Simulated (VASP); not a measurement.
# YbH3 (Fm-3m) in VASP: a series of runs

YbH3 is run at these levels: PBE; tasks: relaxation of cell and atoms, single point.

All numbers are computed with VASP 6.6.1; they aren't measurements. Logs are shortened: lines on timing, memory, paths and dates and some standing lists are left out, and cuts for length are marked.

## Step 1: The cell of the first run

Symmetry: Fm-3m, No. 225, cubic system. The conventional cell has a = 5.210 Å, b = 5.210 Å, c = 5.210 Å, α = 90.00°, β = 90.00°, γ = 90.00°. Within 3.0 Å of Yb (site symmetry m-3m) lie 14 H at 2.26 to 2.60 Å. H (site symmetry -43m) has 4 Yb at 2.26 Å and 10 H at 2.26 to 2.60 Å within 3.0 Å. H (site symmetry m-3m) has 8 H at 2.26 Å and 6 Yb at 2.60 Å within 3.0 Å.

## Step 2: Relaxation of cell and atoms, PBE

File INCAR:

```
SYSTEM = YbH3
PREC = Accurate ; ENCUT = 600
EDIFF = 1E-7 ; ISMEAR = 0
SIGMA = 0.05 ; LREAL = .False.
LASPH = .True. ; NELM = 200
ALGO = Normal ; ISIF = 3
LWAVE = .False. ; LCHARG = .False.
GGA = PE ; IBRION = 2
NSW = 60 ; EDIFFG = -0.03
GGA_COMPAT = .False. ; NELMIN = 4
LMAXMIX = 6
```

File KPOINTS:

```
regular mesh
0
Gamma
  7 7 7
  0 0 0
```

File POSCAR:

```
YbH3
1.0
    0.0000000000      2.6049710000      2.6049710000
    2.6049710000      0.0000000000      2.6049710000
    2.6049710000      2.6049710000      0.0000000000
Yb H
1 3
Direct
    0.0000000000      0.0000000000      0.0000000000
    0.7500000000      0.7500000000      0.7500000000
    0.2500000000      0.2500000000      0.2500000000
    0.5000000000      0.5000000000      0.5000000000
```

Potentials or basis: VASP PAW PBE potentials, release 64 (Yb, H).

Run with:

```console
$ cat potpaw_PBE.64/Yb/POTCAR potpaw_PBE.64/H/POTCAR > POTCAR
$ mpirun -np 1 vasp_std > vasp.out
```

OUTCAR:

```text
SYSTEM = YbH3
   PREC = Accurate
   ENCUT = 600
   EDIFF = 1E-7
   ISMEAR = 0
   LREAL = .False.
   LASPH = .True.
   NELM = 200
   ISIF = 3
   GGA = PE
   IBRION = 2
   NSW = 60
   EDIFFG = -0.03
   NELMIN = 4

 ion  position               nearest neighbor table
   1  0.000  0.000  0.000-   2 2.26   2 2.26   2 2.26   2 2.26   3 2.26   3 2.26   3 2.26   3 2.26

   2  0.750  0.750  0.750-   1 2.26   1 2.26   1 2.26   1 2.26
   3  0.250  0.250  0.250-   1 2.26   1 2.26   1 2.26   1 2.26
   4  0.500  0.500  0.500-

  LATTYP: Found a face centered cubic cell.
 ALAT       =     5.2099420000

  Lattice vectors:

 A1 = (   0.0000000000,   2.6049710000,   2.6049710000)
 A2 = (   2.6049710000,   0.0000000000,   2.6049710000)
 A3 = (   2.6049710000,   2.6049710000,   0.0000000000)

Analysis of symmetry for initial positions (statically):
=====================================================================
 Subroutine PRICEL returns:
 Original cell was already a primitive cell.

 Routine SETGRP: Setting up the symmetry group for a
 face centered cubic supercell.

 Subroutine GETGRP returns: Found 48 space group operations
 (whereof 48 operations were pure point group operations)
 out of a pool of 48 trial point group operations.

The static configuration has the point symmetry O_h .

Analysis of symmetry for dynamics (positions and initial velocities):
=====================================================================
 Subroutine PRICEL returns:
 Original cell was already a primitive cell.

 Routine SETGRP: Setting up the symmetry group for a
 face centered cubic supercell.

 Subroutine GETGRP returns: Found 48 space group operations
 (whereof 48 operations were pure point group operations)
 out of a pool of 48 trial point group operations.

The dynamic configuration has the point symmetry O_h .

 Subroutine INISYM returns: Found 48 space group operations
 (whereof 48 operations are pure point group operations),
 and found     1 'primitive' translations

----------------------------------------------------------------------------------------

                                     Primitive cell

  volume of cell :      35.3540

  direct lattice vectors                    reciprocal lattice vectors
     0.000000000  2.604971000  2.604971000    -0.191940716  0.191940716  0.191940716
     2.604971000  0.000000000  2.604971000     0.191940716 -0.191940716  0.191940716
     2.604971000  2.604971000  0.000000000     0.191940716  0.191940716 -0.191940716

  length of vectors
     3.683985318  3.683985318  3.683985318     0.332451073  0.332451073  0.332451073

  position of ions in fractional coordinates (direct lattice)
     0.000000000  0.000000000  0.000000000
     0.750000000  0.750000000  0.750000000
     0.250000000  0.250000000  0.250000000
     0.500000000  0.500000000  0.500000000

  ion indices of the primitive-cell ions
   primitive index   ion index
                 1           1
                 2           2
                 3           3
                 4           4

----------------------------------------------------------------------------------------

 KPOINTS: regular mesh

Automatic generation of k-mesh.
 Grid dimensions read from file:
 generate k-points for:    7    7    7

 Generating k-lattice:

  Cartesian coordinates                     Fractional coordinates (reciprocal lattice)
    -0.027420102  0.027420102  0.027420102     0.142857143  0.000000000  0.000000000
     0.027420102 -0.027420102  0.027420102     0.000000000  0.142857143  0.000000000
     0.027420102  0.027420102 -0.027420102     0.000000000  0.000000000  0.142857143

  Length of vectors
     0.047493010  0.047493010  0.047493010

  Shift w.r.t. Gamma in fractional coordinates (k-lattice)
     0.000000000  0.000000000  0.000000000

 Subroutine IBZKPT returns following result:
 ===========================================

 Found     20 irreducible k-points:

 Following reciprocal coordinates:
            Coordinates               Weight
  0.000000  0.000000  0.000000      1.000000
  0.142857  0.000000  0.000000      8.000000
  0.285714  0.000000  0.000000      8.000000
  0.428571  0.000000  0.000000      8.000000
  0.142857  0.142857  0.000000      6.000000
  0.285714  0.142857  0.000000     24.000000
[... 12 lines left out ...]
 -0.428571  0.428571  0.142857     24.000000
 -0.285714  0.428571  0.142857     24.000000
   k-points           NKPTS =     20   k-points in BZ     NKDIM =     20   number of bands    NBANDS=     17
   number of dos      NEDOS =    301   number of ions     NIONS =      4
   total plane-waves  NPLWV =  27000
   dimension x,y,z NGX =    30 NGY =   30 NGZ =   30
   dimension x,y,z NGXF=    60 NGYF=   60 NGZF=   60
   ions per type =               1   3
   NGX,Y,Z   is equivalent  to a cutoff of  13.54, 13.54, 13.54 a.u.
   NGXF,Y,Z  is equivalent  to a cutoff of  27.08, 27.08, 27.08 a.u.
 SYSTEM =  YbH3
   PREC   = accura    normal or accurate (medium, high low for compatibility)
   ISTART =      0    job   : 0-new  1-cont  2-samecut
   ICHARG =      2    charge: 1-file 2-atom 10-const
   ISPIN  =      1    spin polarized calculation?
   LNONCOLLINEAR =      F non collinear calculations
   LSORBIT =      F    spin-orbit coupling
   LASPH  =      T    aspherical Exc in radial PAW
   ENCUT  =  600.0 eV  44.10 Ry    6.64 a.u.   7.36  7.36  7.36*2*pi/ulx,y,z
   NELM   =    200;   NELMIN=  4; NELMDL= -5     # of ELM steps
   EDIFF  = 0.1E-06   stopping-criterion for ELM
   LREAL  =      F    real-space projection
   EDIFFG = -.3E-01   stopping-criterion for IOM
   NSW    =     60    number of steps for IOM
   IBRION =      2    ionic relax: 0-MD 1-quasi-New 2-CG
   NFREE  =      1    steps in history (QN), initial steepest desc. (CG)
   ISIF   =      3    stress and relaxation
   ISYM   =      2    0-nonsym 1-usesym 2-fastsym
   POTIM  = 0.5000    time-step for ionic-motion
   TEBEG  =    0.0;   TEEND  =   0.0 temperature during run
   PSTRESS=    0.0 pullay stress
   NELECT =      27.0000    total number of electrons
   NUPDOWN=      -1.0000    fix difference up-down
   EMIN   =  10.00;   EMAX   =-10.00  energy-range for DOS
   EFERMI =   0.00;   METHOD = LEGACY
   ISMEAR =     0;   SIGMA  =   0.05  broadening in eV -4-tet -1-fermi 0-gaus
   EFERMI_NEDOS =   21; number of points for ismear=-14 and -15
   IALGO  =     38    algorithm
   IMIX   =      4    mixing-type and parameters
     AMIX     =   0.40;   BMIX     =  1.00
     AMIX_MAG =   1.60;   BMIX_MAG =  1.00
  volume/ion in A,a.u.               =       8.84        59.65
  Fermi-wavevector in a.u.,A,eV,Ry     =   1.496407  2.827800 30.466645  2.239235
  Thomas-Fermi vector in A             =   2.608428
   LORBIT       =      0    0 simple, 1 ext, 2 COOP (PROOUT), +10 PAW based schemes
   GGA     = PE    functional components
   LHFCALC =     F    Hartree Fock is set to
   AEXX    =    0.0000 exact exchange contribution
   IVDW    =     0    specifies the selected vdW correction
   LEPSILON=     F    determine dielectric tensor
   LRPA    =     F    only Hartree local field effects (RPA)
 conjugate gradient relaxation of ions
 non-spin polarized calculation
 Gauss-broadening in eV      SIGMA  =   0.05
  energy-cutoff  :      600.00
  volume of cell :       35.35
 maximum number of plane-waves:      1243
 NGX is ok and might be reduce to    30

--------------------------------------- Ionic step        1  -------------------------------------------

 number of electron      26.9999996 magnetization

 Free energy of the ion-electron system (eV)
  ---------------------------------------------------
  ext. energy  EPLUGINS =         0.00000000
  ---------------------------------------------------
  free energy    TOTEN  =       -15.23671455 eV

  energy without entropy =      -15.23407986  energy(sigma->0) =      -15.23539721

------------------------ aborting loop because EDIFF is reached ----------------------------------------

  FORCE on cell =-STRESS in cart. coord.  units (eV):
  Direction    XX          YY          ZZ          XY          YZ          ZX
  --------------------------------------------------------------------------------------
  -------------------------------------------------------------------------------------
  Total       -1.1872893     -1.1872893     -1.1872893     -0.0000000      0.0000000     -0.0000000
  in kB      -53.8057224    -53.8057224    -53.8057224     -0.0000000      0.0000000     -0.0000000
  external PRESSURE =     -53.8057224 kB  Pullay stress =       0.0000000 kB
[... 23 lines left out ...]
  energy  without entropy=      -15.2340798642  energy(sigma->0) =      -15.23539721

--------------------------------------- Ionic step        2  -------------------------------------------

 number of electron      27.0000003 magnetization

 E-fermi :   1.6246     XC(G=0): -11.0884

 val. band max:        1.6152153725   @ k =  -0.1429   0.1429   0.0000
 cond. band min:       1.7297910840   @ k =   0.2857   0.2857   0.0000
 fundamental gap:      0.1145757115
 Fermi energy:         1.6246143494

 k-point     1 :       0.0000    0.0000    0.0000
  band No.  band energies     occupation
      1     -49.4304      2.00000
      2     -21.4395      2.00000
      3     -21.4395      2.00000
      4     -21.4395      2.00000
      5      -7.1044      2.00000
      6       0.1499      2.00000
[... 9 lines left out ...]
     16       4.7798      0.00000
     17       4.7798      0.00000
[... 489 lines left out ...]
  energy  without entropy=      -15.2741092347  energy(sigma->0) =      -15.27542450

--------------------------------------- Ionic step        5  -------------------------------------------

 number of electron      27.0000006 magnetization

 Free energy of the ion-electron system (eV)
  ---------------------------------------------------
  ext. energy  EPLUGINS =         0.00000000
  ---------------------------------------------------
  free energy    TOTEN  =       -15.28198940 eV

  energy without entropy =      -15.27935948  energy(sigma->0) =      -15.28067444

 E-fermi :   1.7751     XC(G=0): -11.2305

 val. band max:        1.7655426805   @ k =  -0.1429   0.1429   0.0000
 cond. band min:       1.8846589823   @ k =   0.2857   0.2857   0.0000
 fundamental gap:      0.1191163018
 Fermi energy:         1.7751486258

 k-point     1 :       0.0000    0.0000    0.0000
  band No.  band energies     occupation
      1     -49.2624      2.00000
      2     -21.2562      2.00000
      3     -21.2562      2.00000
      4     -21.2562      2.00000
      5      -7.1258      2.00000
      6       0.2436      2.00000
[... 9 lines left out ...]
     16       4.9076      0.00000
     17       4.9076      0.00000
[... 409 lines left out ...]
  FREE ENERGIE OF THE ION-ELECTRON SYSTEM (eV)
  ---------------------------------------------------
  free  energy   TOTEN  =       -15.2819893965 eV

  energy  without entropy=      -15.2793594816  energy(sigma->0) =      -15.28067444

 reached required accuracy - stopping structural energy minimisation
```

Run time: 2.8 min. Hardware: 1 thread of Intel Xeon 8481C, shared host; peak memory 0.2 GiB.

What came out:

| Property | Result |
| --- | --- |
| Free energy | -15.2820 eV |
| Relaxed volume | 8.22 Å³/atom |
| Relaxed cell | a = 3.597 Å, b = 3.597 Å, c = 3.597 Å, α = 60.00°, β = 60.00°, γ = 60.00° |
| Space group after relaxing (to 0.1 Å) | Fm-3m (No. 225) |
| Energy gained by relaxing | 11.3 meV/atom |
| Ionic steps | 5 |
| Pressure after relaxing | -0.4 GPa |
| Band gap on the k mesh | zero (an odd number of electrons rules out a gap without spin polarisation) |

The path:
| step | energy change (eV) | largest force (eV/Å) | pressure (GPa) | volume (Å³) |
| --- | --- | --- | --- | --- |
| 1 | 0.0000 | 0.0000 | -5.38 | 35.35 |
| 2 | -0.0372 | 0.0000 | -2.17 | 33.86 |
| 3 | -0.0440 | 0.0000 | -0.95 | 33.24 |
| 4 | -0.0400 | 0.0000 | 2.51 | 32.04 |
| 5 | -0.0453 | 0.0000 | -0.44 | 32.90 |

Final structure:
```
Yb H
1.0
     0.00000    2.54320    2.54320
     2.54320    0.00000    2.54320
     2.54320    2.54320    0.00000
Yb H
1 3
Direct
  0.00000 0.00000 0.00000
  0.75000 0.75000 0.75000
  0.25000 0.25000 0.25000
  0.50000 0.50000 0.50000
```

Levels at points of the mesh, in eV from the Fermi level:
```tsv
k point	band 9	band 10	band 11	band 12	band 13	band 14	band 15	band 16	band 17
(0.00, 0.00, 0.00)	-0.46	-0.33	-0.33	-0.33	1.39	2.76	3.13	3.13	3.13
```

Caveat: spin-orbit coupling is left out, which moves the levels of the heavy elements; an odd number of electrons without spin polarisation forces a metal; a magnetic or distorted state may lie lower. Spin polarisation is off, so any magnetic state and its effect on volume and gap are missing.

## Step 3: Single point, PBE

This run uses another cell than the first one, of 8.20 Å³/atom.

File INCAR:

```
SYSTEM = YbH3
PREC = Accurate ; ENCUT = 600
EDIFF = 1E-6 ; ISMEAR = 0
SIGMA = 0.05 ; LREAL = .False.
LASPH = .True. ; NELM = 200
ALGO = Normal ; ISIF = 2
LWAVE = .False. ; LCHARG = .False.
GGA = PE ; NBANDS = 22
GGA_COMPAT = .False. ; LMAXMIX = 6
```

KPOINTS is that of step 2.

File POSCAR:

```
YbH3
1.0
    0.0000000000      2.5409023148      2.5409023148
    2.5409023148      0.0000000000      2.5409023148
    2.5409023148      2.5409023148      0.0000000000
Yb H
1 3
Direct
    0.0000000000      0.0000000000      0.0000000000
    0.7500000000      0.7500000000      0.7500000000
    0.2500000000      0.2500000000      0.2500000000
    0.5000000000      0.5000000000      0.5000000000
```

Potentials or basis: VASP PAW PBE potentials, release 64 (Yb, H).

Run with:

```console
$ cat potpaw_PBE.64/Yb/POTCAR potpaw_PBE.64/H/POTCAR > POTCAR
$ mpirun -np 1 vasp_std > vasp.out
```

OUTCAR:

```text
SYSTEM = YbH3
   PREC = Accurate
   ENCUT = 600
   EDIFF = 1E-6
   ISMEAR = 0
   LREAL = .False.
   LASPH = .True.
   NELM = 200
   ISIF = 2
   GGA = PE

 ion  position               nearest neighbor table
   1  0.000  0.000  0.000-   2 2.20   2 2.20   2 2.20   3 2.20   3 2.20   3 2.20   3 2.20   2 2.20

   2  0.750  0.750  0.750-   1 2.20   1 2.20   1 2.20   1 2.20
   3  0.250  0.250  0.250-   1 2.20   1 2.20   1 2.20   1 2.20
   4  0.500  0.500  0.500-

  LATTYP: Found a face centered cubic cell.
 ALAT       =     5.0818046296

[... 690 lines left out ...]
  Direction    XX          YY          ZZ          XY          YZ          ZX
  --------------------------------------------------------------------------------------
  -------------------------------------------------------------------------------------
  Total       -0.0078765     -0.0078765     -0.0078765      0.0000000      0.0000000      0.0000000
  in kB       -0.3846346     -0.3846346     -0.3846346      0.0000000      0.0000000      0.0000000
  external PRESSURE =      -0.3846346 kB  Pullay stress =       0.0000000 kB

 VOLUME and BASIS-vectors are now :
 -----------------------------------------------------------------------------
  energy-cutoff  :      600.00
  volume of cell :       32.81
      direct lattice vectors                 reciprocal lattice vectors
     0.000000000  2.540902315  2.540902315    -0.196780489  0.196780489  0.196780489
     2.540902315  0.000000000  2.540902315     0.196780489 -0.196780489  0.196780489
     2.540902315  2.540902315  0.000000000     0.196780489  0.196780489 -0.196780489

 POSITION                                       TOTAL-FORCE (eV/Angst)
 -----------------------------------------------------------------------------------
      0.00000      0.00000      0.00000         0.000000     -0.000000     -0.000000
      3.81135      3.81135      3.81135        -0.000000     -0.000000     -0.000000
      1.27045      1.27045      1.27045         0.000000      0.000000      0.000000
      2.54090      2.54090      2.54090         0.000000     -0.000000     -0.000000
 -----------------------------------------------------------------------------------
    total drift:                                0.000000     -0.000000      0.000000

  FREE ENERGIE OF THE ION-ELECTRON SYSTEM (eV)
  ---------------------------------------------------
  free  energy   TOTEN  =       -15.2804763853 eV

  energy  without entropy=      -15.2778463043  energy(sigma->0) =      -15.27916134
```

OSZICAR:

```text
N       E                     dE             d eps       ncg     rms          rms(c)
DAV:   1     0.142220407199E+03    0.14222E+03   -0.10090E+04  1222   0.877E+03
DAV:   2     0.343406033629E+01   -0.13879E+03   -0.13080E+03  1192   0.720E+02
DAV:   3    -0.133897945050E+02   -0.16824E+02   -0.16516E+02  1220   0.127E+02
DAV:   4    -0.162598207810E+02   -0.28700E+01   -0.28431E+01  1646   0.361E+01
[... 15 lines left out ...]
DAV:  20    -0.152805433632E+02    0.15749E-04   -0.72365E-05  1522   0.885E-02    0.593E-01
DAV:  21    -0.152805036731E+02    0.39690E-04   -0.17774E-05  1552   0.181E-01    0.431E-01
DAV:  22    -0.152804783532E+02    0.25320E-04   -0.22030E-05  1444   0.225E-01    0.191E-01
DAV:  23    -0.152804763029E+02    0.20504E-05   -0.65438E-06  1658   0.810E-02    0.724E-02
DAV:  24    -0.152804763853E+02   -0.82423E-07   -0.59686E-07   864   0.626E-03
   1 F= -.15280476E+02 E0= -.15279161E+02  d E =-.263008E-02
```

stdout:

```text
POSCAR found type information on POSCAR YbH
 POSCAR found :  2 types and       4 ions
 scaLAPACK will be used
 LDA part: xc-table for (Slater+PW92), standard interpolation
 POSCAR, INCAR and KPOINTS ok, starting setup
 FFT: planning ... GRIDC
 FFT: planning ... GRID_SOFT
 FFT: planning ... GRID
 WAVECAR not read
 entering main loop
```

It took 85 s on 1 thread of Intel Xeon 8481C, shared host; peak memory 0.19 GiB.

What came out:

```
Free energy            : -15.2805 eV
Pressure               : 0.0 GPa
Band gap on the k mesh : zero (an odd number of electrons rules out a gap without spin polarisation)
```

Levels at points of the mesh, in eV from the Fermi level:
| k point | band 9 | band 10 | band 11 | band 12 | band 13 | band 14 | band 15 | band 16 | band 17 | band 18 |
| --- | --- | --- | --- | --- | --- | --- | --- | --- | --- | --- |
| (0.00, 0.00, 0.00) | -0.46 | -0.33 | -0.33 | -0.33 | 1.39 | 2.76 | 3.13 | 3.13 | 3.13 | 6.03 |

Caveat: spin-orbit coupling is left out, which moves the levels of the heavy elements; an odd number of electrons without spin polarisation forces a metal; a magnetic or distorted state may lie lower. Spin polarisation is off, so any magnetic state and its effect on volume and gap are missing.

The gap in the log of VASP goes by the Fermi energy; the results here count the filled bands.